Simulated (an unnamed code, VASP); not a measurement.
**BiP2 in VASP and in the unnamed code**

```
Bi P
1.0
     0.00000    3.36490    3.36490
     3.36490    0.00000    3.36490
     3.36490    3.36490    0.00000
Bi P
1 2
Direct
  0.00000 0.00000 0.00000
  0.25000 0.25000 0.25000
  0.75000 0.75000 0.75000
```

Alike in both runs: functional PBE; k mesh 6 × 6 × 6; occupations gaussian, width 0.1 eV; no spin polarisation.

The unnamed code relaxed the structure, and its values are those at the end. VASP's run is a single point on that final structure, the one shown.

|  | VASP | unnamed code |
| --- | --- | --- |
| version | VASP 6.6.1 | unnamed code |
| potentials or method | VASP PAW PBE potentials, release 64 (Bi_d, P) | scalar-relativistic, plane waves, PAW |
| plane-wave cutoff (eV) | 520 | 420 |
| valence electrons in the cell | 25 | 25 |

```csv
,VASP,unnamed code,unnamed code less VASP
gap on the k mesh at the Fermi level (eV),none,none,-
pressure (GPa),0.1,0.1,+0.04
```

A gap of «none» marks a metal or a gap that the smearing closes. With one functional, cell and mesh, what is left measures potentials, basis and numerics.

Spin-orbit coupling is off throughout.

Cost of the runs:

- unnamed code: 7.8 s of wall time on 1 thread of an Arm Neoverse V1, started by `dft run input.yaml --threads 1 --pin off --max-ram 2560MiB --backend cpu --events-out ev --progress --plain --runs-dir out`.

Each time is that of a single run on a shared host, so it is rough. The unnamed code's time covers its whole relaxation, of 5 steps. The unnamed code was a development build. These times show the scale of the cost.
